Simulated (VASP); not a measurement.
# BN (P6_3mc) in VASP: single point with PBE

Aim: the single point of BN with PBE.

All numbers are computed with VASP 6.6.1; they aren't measurements. Logs are shortened: lines on timing, memory, paths and dates and some standing lists are left out, and cuts for length are marked.

## Step 1: The cell of the first run

Symmetry: P6_3mc, No. 186, hexagonal system. The conventional cell has a = 2.544 Å, b = 2.544 Å, c = 4.208 Å, α = 90.00°, β = 90.00°, γ = 120.00°. B (site symmetry 3m) has 4 N at 1.56 to 1.58 Å within 2.1 Å. N (site symmetry 3m) has 4 B at 1.56 to 1.58 Å within 2.1 Å.

## Step 2: Single point, PBE

File INCAR:

```
ALGO     = Normal         # electronic algorithm
EDIFF    = 1E-6           # SCF threshold, eV
ENCUT    = 600            # plane-wave cutoff, eV
GGA      = PE             # functional
GGA_COMPAT= False        
ISIF     = 2              # what is computed and relaxed
ISMEAR   = 0              # smearing method
LASPH    = True           # aspherical terms in the spheres
LCHARG   = False          # write CHGCAR
LREAL    = False          # projectors in reciprocal space
LWAVE    = False          # write WAVECAR
NBANDS   = 16             # bands
NELM     = 120            # most SCF steps
PREC     = Accurate       # precision mode
SIGMA    = 0.01           # smearing width, eV
```

File KPOINTS:

```
k-points
0
Gamma
  9 9 4
```

File POSCAR:

```
BN
1.0
    2.5439499996      0.0000000000      0.0000000000
   -1.2719749998      2.2031253256      0.0000000000
    0.0000000000      0.0000000000      4.2078153415
B N
2 2
Direct
    0.3333333333      0.6666666667      0.0002034650
    0.6666666667      0.3333333333      0.5002034650
    0.3333333333      0.6666666667      0.3747965350
    0.6666666667      0.3333333333      0.8747965350
```

Potentials or basis: VASP PAW PBE potentials, release 64 (B, N).

The run is started by

```sh
> cat potpaw_PBE.64/B/POTCAR potpaw_PBE.64/N/POTCAR > POTCAR
> mpirun -np 1 vasp_std > vasp.out
```

OUTCAR:

```text
EDIFF = 1E-6
   ENCUT = 600
   GGA = PE
   ISIF = 2
   ISMEAR = 0
   LASPH = True
   LREAL = False
   NELM = 120
   PREC = Accurate

 ion  position               nearest neighbor table
   1  0.333  0.667  0.000-   4 1.56   4 1.56   4 1.56   3 1.58
   2  0.667  0.333  0.500-   3 1.56   3 1.56   3 1.56   4 1.58
   3  0.333  0.667  0.375-   2 1.56   2 1.56   2 1.56   1 1.58
   4  0.667  0.333  0.875-   1 1.56   1 1.56   1 1.56   2 1.58

  LATTYP: Found a hexagonal cell.
 ALAT       =     2.5439499996
 C/A-ratio  =     1.6540479735

  Lattice vectors:

 A1 = (   2.5439499996,   0.0000000000,   0.0000000000)
 A2 = (  -1.2719749998,   2.2031253256,   0.0000000000)
 A3 = (   0.0000000000,   0.0000000000,   4.2078153415)

Analysis of symmetry for initial positions (statically):
=====================================================================
 Subroutine PRICEL returns:
 Original cell was already a primitive cell.

 Routine SETGRP: Setting up the symmetry group for a
 hexagonal supercell.

 Subroutine GETGRP returns: Found 12 space group operations
 (whereof  6 operations were pure point group operations)
 out of a pool of 24 trial point group operations.

The static configuration has the point symmetry C_3v.
 The point group associated with its full space group is C_6v.

Analysis of symmetry for dynamics (positions and initial velocities):
=====================================================================
 Subroutine PRICEL returns:
 Original cell was already a primitive cell.

 Routine SETGRP: Setting up the symmetry group for a
 hexagonal supercell.

 Subroutine GETGRP returns: Found 12 space group operations
 (whereof  6 operations were pure point group operations)
 out of a pool of 24 trial point group operations.

The dynamic configuration has the point symmetry C_3v.
 The point group associated with its full space group is C_6v.

 Subroutine INISYM returns: Found 12 space group operations
 (whereof  6 operations are pure point group operations),
 and found     1 'primitive' translations

----------------------------------------------------------------------------------------

                                     Primitive cell

  volume of cell :      23.5833

  direct lattice vectors                    reciprocal lattice vectors
     2.543950000  0.000000000  0.000000000     0.393089487  0.226950321  0.000000000
    -1.271975000  2.203125326  0.000000000     0.000000000  0.453900642  0.000000000
     0.000000000  0.000000000  4.207815341     0.000000000  0.000000000  0.237653014

  length of vectors
     2.543950000  2.543950000  4.207815341     0.453900642  0.453900642  0.237653014

  position of ions in fractional coordinates (direct lattice)
     0.333333333  0.666666667  0.000203465
     0.666666667  0.333333333  0.500203465
     0.333333333  0.666666667  0.374796535
     0.666666667  0.333333333  0.874796535

  ion indices of the primitive-cell ions
   primitive index   ion index
                 1           1
                 2           2
                 3           3
                 4           4

----------------------------------------------------------------------------------------

 KPOINTS: k-points

Automatic generation of k-mesh.
 Grid dimensions read from file:
 generate k-points for:    9    9    4

 Generating k-lattice:

  Cartesian coordinates                     Fractional coordinates (reciprocal lattice)
     0.043676610  0.025216702  0.000000000     0.111111111  0.000000000  0.000000000
     0.000000000  0.050433405  0.000000000     0.000000000  0.111111111  0.000000000
     0.000000000  0.000000000  0.059413254     0.000000000  0.000000000  0.250000000

  Length of vectors
     0.050433405  0.050433405  0.059413254

  Shift w.r.t. Gamma in fractional coordinates (k-lattice)
     0.000000000  0.000000000  0.000000000

 Subroutine IBZKPT returns following result:
 ===========================================

 Found     36 irreducible k-points:

 Following reciprocal coordinates:
            Coordinates               Weight
  0.000000  0.000000  0.000000      1.000000
  0.111111  0.000000  0.000000      6.000000
  0.222222  0.000000  0.000000      6.000000
  0.333333  0.000000  0.000000      6.000000
  0.444444  0.000000  0.000000      6.000000
  0.111111  0.111111  0.000000      6.000000
[... 16 lines left out ...]
  0.333333  0.222222  0.250000     24.000000
  0.333333  0.333333  0.250000      4.000000
 [... further k-points ...]
   k-points           NKPTS =     36   k-points in BZ     NKDIM =     36   number of bands    NBANDS=     16
   number of dos      NEDOS =    301   number of ions     NIONS =      4
   total plane-waves  NPLWV =  14400
   dimension x,y,z NGX =    20 NGY =   20 NGZ =   36
   dimension x,y,z NGXF=    40 NGYF=   40 NGZF=   72
   ions per type =               2   2
   NGX,Y,Z   is equivalent  to a cutoff of  13.07, 13.07, 14.22 a.u.
   NGXF,Y,Z  is equivalent  to a cutoff of  26.14, 26.14, 28.45 a.u.
 SYSTEM =  unknown system
   PREC   = accura    normal or accurate (medium, high low for compatibility)
   ISTART =      0    job   : 0-new  1-cont  2-samecut
   ICHARG =      2    charge: 1-file 2-atom 10-const
   ISPIN  =      1    spin polarized calculation?
   LNONCOLLINEAR =      F non collinear calculations
   LSORBIT =      F    spin-orbit coupling
   LASPH  =      T    aspherical Exc in radial PAW
   ENCUT  =  600.0 eV  44.10 Ry    6.64 a.u.   5.08  5.08  8.40*2*pi/ulx,y,z
   NELM   =    120;   NELMIN=  2; NELMDL= -5     # of ELM steps
   EDIFF  = 0.1E-05   stopping-criterion for ELM
   LREAL  =      F    real-space projection
   EDIFFG = 0.1E-04   stopping-criterion for IOM
   NSW    =      0    number of steps for IOM
   IBRION =     -1    ionic relax: 0-MD 1-quasi-New 2-CG
   NFREE  =      0    steps in history (QN), initial steepest desc. (CG)
   ISIF   =      2    stress and relaxation
   ISYM   =      2    0-nonsym 1-usesym 2-fastsym
   POTIM  = 0.5000    time-step for ionic-motion
   TEBEG  =    0.0;   TEEND  =   0.0 temperature during run
   PSTRESS=    0.0 pullay stress
   NELECT =      16.0000    total number of electrons
   NUPDOWN=      -1.0000    fix difference up-down
   EMIN   =  10.00;   EMAX   =-10.00  energy-range for DOS
   EFERMI =   0.00;   METHOD = LEGACY
   ISMEAR =     0;   SIGMA  =   0.01  broadening in eV -4-tet -1-fermi 0-gaus
   EFERMI_NEDOS =   21; number of points for ismear=-14 and -15
   IALGO  =     38    algorithm
   IMIX   =      4    mixing-type and parameters
     AMIX     =   0.40;   BMIX     =  1.00
     AMIX_MAG =   1.60;   BMIX_MAG =  1.00
  volume/ion in A,a.u.               =       5.90        39.79
  Fermi-wavevector in a.u.,A,eV,Ry     =   1.438512  2.718393 28.154745  2.069315
  Thomas-Fermi vector in A             =   2.557470
   LORBIT       =      0    0 simple, 1 ext, 2 COOP (PROOUT), +10 PAW based schemes
   GGA     = PE    functional components
   LHFCALC =     F    Hartree Fock is set to
   AEXX    =    0.0000 exact exchange contribution
   IVDW    =     0    specifies the selected vdW correction
   LEPSILON=     F    determine dielectric tensor
   LRPA    =     F    only Hartree local field effects (RPA)
 non-spin polarized calculation
 Gauss-broadening in eV      SIGMA  =   0.01
  energy-cutoff  :      600.00
  volume of cell :       23.58
 maximum number of plane-waves:       801
   NGX = 11   NGY = 11   NGZ = 17

 number of electron      16.0000003 magnetization

 Free energy of the ion-electron system (eV)
  ---------------------------------------------------
  ext. energy  EPLUGINS =         0.00000000
  ---------------------------------------------------
  free energy    TOTEN  =       -34.83481389 eV

  energy without entropy =      -34.83481389  energy(sigma->0) =      -34.83481389

 E-fermi :   7.6395     XC(G=0): -12.8220

 val. band max:        7.5824786585   @ k =   0.0000   0.0000   0.0000
 cond. band min:      12.7717379198   @ k =   0.3333   0.3333   0.0000
 fundamental gap:      5.1892592613
 Fermi energy:         7.6395389919

 k-point     1 :       0.0000    0.0000    0.0000
  band No.  band energies     occupation
      1     -12.8460      2.00000
      2      -8.6832      2.00000
      3      -3.3550      2.00000
      4       5.4542      2.00000
      5       5.4542      2.00000
      6       7.3143      2.00000
[... 8 lines left out ...]
     15      19.4999      0.00000
     16      23.8264      0.00000

 k-point     2 :       0.1111    0.0000    0.0000
  band No.  band energies     occupation
      1     -12.5773      2.00000
      2      -8.4783      2.00000
      3      -3.0889      2.00000
      4       4.2778      2.00000
      5       4.9751      2.00000
      6       6.6036      2.00000
[... 8 lines left out ...]
     15      20.2636      0.00000
     16      23.4132      0.00000

 k-point     3 :       0.2222    0.0000    0.0000
  band No.  band energies     occupation
      1     -11.7876      2.00000
      2      -7.9205      2.00000
      3      -2.3102      2.00000
      4       1.7784      2.00000
      5       4.0034      2.00000
      6       4.4254      2.00000
[... 8 lines left out ...]
     15      22.0708      0.00000
     16      22.7857      0.00000

 k-point     4 :       0.3333    0.0000    0.0000
  band No.  band energies     occupation
      1     -10.5455      2.00000
      2      -7.2770      2.00000
      3      -1.1176      2.00000
      4      -0.6330      2.00000
      5       2.0497      2.00000
      6       3.1344      2.00000
[... 8 lines left out ...]
     15      23.4148      0.00000
     16      24.0189      0.00000
[... 324 lines left out ...]
 k-point    22 :       0.2222    0.2222    0.2500
  band No.  band energies     occupation
      1      -9.5358      2.00000
      2      -7.5771      2.00000
      3      -0.9672      2.00000
      4       0.1516      2.00000
      5       1.6041      2.00000
      6       1.7773      2.00000
[... 8 lines left out ...]
     15      22.7985      0.00000
     16      23.6398      0.00000

 k-point    23 :       0.3333    0.2222    0.2500
  band No.  band energies     occupation
      1      -8.2848      2.00000
      2      -7.2490      2.00000
      3      -1.6699      2.00000
      4      -0.6983      2.00000
      5       0.4051      2.00000
      6       2.2302      2.00000
[... 8 lines left out ...]
     15      23.3453      0.00000
     16      24.2432      0.00000

 k-point    24 :       0.3333    0.3333    0.2500
  band No.  band energies     occupation
      1      -7.4595      2.00000
      2      -7.4595      2.00000
      3      -1.2769      2.00000
      4      -0.6539      2.00000
      5      -0.6539      2.00000
      6       1.3080      2.00000
[... 8 lines left out ...]
     15      23.9961      0.00000
     16      23.9961      0.00000

 [... further k-points ...]

------------------------ aborting loop because EDIFF is reached ----------------------------------------

  FORCE on cell =-STRESS in cart. coord.  units (eV):
  Direction    XX          YY          ZZ          XY          YZ          ZX
  --------------------------------------------------------------------------------------
  -------------------------------------------------------------------------------------
  Total        0.6940253      0.6940253      0.6703422      0.0000000      0.0000000      0.0000000
  in kB       47.1499724     47.1499724     45.5410118      0.0000000      0.0000000      0.0000000
  external PRESSURE =      46.6136522 kB  Pullay stress =       0.0000000 kB

 VOLUME and BASIS-vectors are now :
 -----------------------------------------------------------------------------
  energy-cutoff  :      600.00
  volume of cell :       23.58
      direct lattice vectors                 reciprocal lattice vectors
     2.543950000  0.000000000  0.000000000     0.393089487  0.226950321  0.000000000
    -1.271975000  2.203125326  0.000000000     0.000000000  0.453900642  0.000000000
     0.000000000  0.000000000  4.207815341     0.000000000  0.000000000  0.237653014

 POSITION                                       TOTAL-FORCE (eV/Angst)
 -----------------------------------------------------------------------------------
     -0.00000      1.46875      0.00086        -0.000000      0.000000      0.008319
      1.27197      0.73438      2.10476        -0.000000     -0.000000      0.008319
     -0.00000      1.46875      1.57707         0.000000      0.000000     -0.008319
      1.27197      0.73438      3.68098        -0.000000      0.000000     -0.008319
 -----------------------------------------------------------------------------------
    total drift:                               -0.000000     -0.000000     -0.000430

  FREE ENERGIE OF THE ION-ELECTRON SYSTEM (eV)
  ---------------------------------------------------
  free  energy   TOTEN  =       -34.8348138909 eV

  energy  without entropy=      -34.8348138909  energy(sigma->0) =      -34.83481389
```

It took 20 s on 1 thread of Intel Xeon (Emerald Rapids), shared host; peak memory 0.14 GiB.

Results:

* Free energy: -34.8348 eV
* Pressure: 4.7 GPa
* Largest force: 0.008 eV/Å
* Band gap on the k mesh: 5.19 eV (least direct gap 8.29 eV)

Forces on the atoms (eV/Å):
```
B    0.000  0.000  0.008
B    0.000  0.000  0.008
N    0.000  0.000 -0.008
N    0.000  0.000 -0.008
```

Caveat: the cell stands under pressure; the structure was generated, so it needn't be the stable form of BN. A k mesh can miss the band edges.
